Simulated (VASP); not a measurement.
Wanted: the native input for a VASP 6.6.1 run.

```
Task                   : single point
Functional             : r2SCAN
Potentials or basis    : VASP PAW PBE potentials, release 64 (Fe)
Cutoff                 : 520 eV
k mesh                 : 17 × 17 × 17
Occupations            : fermi-dirac, width 0.1 eV
Spin                   : no spin polarisation
Dipole correction      : no
Further INCAR settings : ALGO = Normal; EDIFF = 1e-07; NBANDS = 15
```

Fe:

```
Fe
1.0
    -2.84632    2.84526    1.21654
     2.84526   -2.84632    1.21654
     1.51917    1.51917   -1.21849
Fe
2
Direct
  0.99998 0.00002 0.00000
  0.75002 0.24998 0.50000
```

These files were run (other wordings do the same):

POSCAR

```
Fe
1.0
   -2.8463203406      2.8452590309      1.2165431187
    2.8452590309     -2.8463203406      1.2165431187
    1.5191736572      1.5191736572     -1.2184869093
Fe
2
Direct
    0.9999810409      0.0000189591      1.0000000000
    0.7500189591      0.2499810409      0.5000000000
```

INCAR.step1

```
SYSTEM = Fe
PREC = Accurate
ENCUT = 520
ISMEAR = -1
SIGMA = 0.1
LREAL = .FALSE.
LASPH = .TRUE.
NELM = 100
NBANDS = 15
GGA = PE
ALGO = Normal
EDIFF = 1E-4
LWAVE = .TRUE.
LCHARG = .FALSE.
```

INCAR.step2

```
SYSTEM = Fe
PREC = Accurate
ENCUT = 520
EDIFF = 1E-7
ISMEAR = -1
SIGMA = 0.1
LREAL = .FALSE.
LASPH = .TRUE.
NELM = 100
ALGO = Normal
ISIF = 2
LWAVE = .FALSE.
LCHARG = .TRUE.
METAGGA = R2SCAN
LMIXTAU = .TRUE.
LELF = .TRUE.
LVHAR = .TRUE.
NBANDS = 15
ISTART = 1
```

KPOINTS

```
regular mesh
0
G
  17 17 17
  0 0 0
```

Potentials or basis: VASP PAW PBE potentials, release 64 (Fe).

Run with:

```sh
$ cat potpaw_PBE.64/Fe/POTCAR > POTCAR
$ cp INCAR.step1 INCAR
$ mpirun -np 1 vasp_std > vasp.out
$ cp INCAR.step2 INCAR
$ mpirun -np 1 vasp_std > vasp.out
```

Results of the run:

- Pressure: -10.4 GPa
- Band gap on the k mesh: zero (bands 8 and 9 overlap by 1.89 eV)

Caveat: the cell stands under tension; the PAW data sets were made with another functional, which shifts forces and pressure a little; the run has no spin polarisation.

Wall time 8.7 min on 1 thread of Intel(R) Xeon(R) 6975P-C (Granite Rapids), on a shared host, peak memory 0.46 GiB.
